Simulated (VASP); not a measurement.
Crystal: La.

```
La
1.0
     0.00000    2.42756    2.42756
     2.42756    0.00000    2.42756
     2.42756    2.42756    0.00000
La
1
Cartesian
  0.0000 0.0000 0.0000
```

This isn't the form of La at room conditions, which is double hcp.

| Item | Value |
| --- | --- |
| Program | VASP 6.6.1 |
| Task | relaxation of cell and atoms |
| Functional | PBE |
| Potentials or basis | VASP PAW PBE potentials, release 64 (La) |
| Cutoff | 600 eV |
| k mesh | 13 × 13 × 13 |
| Occupations | fermi-dirac, width 0.08 eV |
| Spin | no spin polarisation |

At the start: pressure 9.2 GPa; volume 28.61 Å³/atom.

Q: Where does the relaxation end?

A: Over 4 steps the energy falls by 196.9 meV/atom and the volume is 36.95 Å³/atom (+29.1 %); space group Fm-3m (No. 225, to 0.1 Å) before and after.

The path:
| step | energy change (eV) | largest force (eV/Å) | pressure (GPa) | volume (Å³) |
| --- | --- | --- | --- | --- |
| 1 | 0.0000 | 0.0000 | 9.16 | 28.61 |
| 2 | -0.1947 | 0.0000 | 0.68 | 35.94 |
| 3 | -0.1968 | 0.0000 | -0.14 | 37.16 |
| 4 | -0.1969 | 0.0000 | 0.02 | 36.95 |

Final structure:
```
La
1.0
     0.00000    2.64349    2.64349
     2.64349    0.00000    2.64349
     2.64349    2.64349    0.00000
La
1
Direct
  0.00000 0.00000 0.00000
```

Caveat: the volume moved by over 15 % at a fixed basis, so the end points are rough.

Cost: the PBE cell relaxation behind this took 85 s (wall time) on one MPI rank of Intel Xeon Platinum 8124M (Skylake/Cascade Lake). The command was `mpirun -np 1 vasp_std > vasp.out`. The host was shared, so the time is rough.
